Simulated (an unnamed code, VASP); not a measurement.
# TaHO2 in VASP and in the unnamed code

```
Ta H O
1.0
     2.95371    0.00000    0.00000
     0.00000    5.05106    0.00000
     0.00000    0.00000    5.11532
Ta H O
2 2 4
Cartesian
  1.4769 0.0016 1.2782
  0.0000 5.0495 3.8359
  0.0000 2.6582 0.4277
  1.4769 2.3929 2.9853
  0.0000 1.2665 0.4237
  1.4769 1.3160 2.9858
  0.0000 3.7351 0.4281
  1.4769 3.7846 2.9813
```

Change from the starting cell: the structure that the rattled cell fell into.

Alike in both runs: task single point; functional PBE; k mesh 6 × 4 × 4; occupations gaussian, width 0.1 eV; no spin polarisation.

|  | VASP | unnamed code |
| --- | --- | --- |
| version | VASP 6.6.1 | unnamed code |
| potentials or method | VASP PAW PBE potentials, release 64 (Ta_sv_GW, H, O) | scalar-relativistic, plane waves, PAW |
| plane-wave cutoff (eV) | 700 | 420 |
| valence electrons in the cell | 52 | 52 |

|  | VASP | unnamed code | unnamed code less VASP |
| --- | --- | --- | --- |
| gap on the k mesh at the Fermi level (eV) | 1.34 | 1.35 | +0.002 |
| least direct gap on the mesh (eV) | 1.85 | 1.85 | -0.001 |
| pressure (GPa) | -0.1 | 0.1 | +0.16 |
| rms of the force components (eV/Å) | 0.024 | 0.001 | -0.0224 |

Atom by atom the forces differ by 0.023 eV/Å (rms over components).

Neither program's run includes spin-orbit coupling.

Run times:

- unnamed code: 14 s of wall time on 1 thread of an Arm Neoverse N1, started by `dft run input.yaml --threads 1 --pin off --max-ram 2560MiB --backend cpu --events-out ev --progress --plain --runs-dir out`.

Each run was timed once on a host shared with other jobs, which can slow it. A run may also have computed things that aren't shown. The unnamed code was a development build.
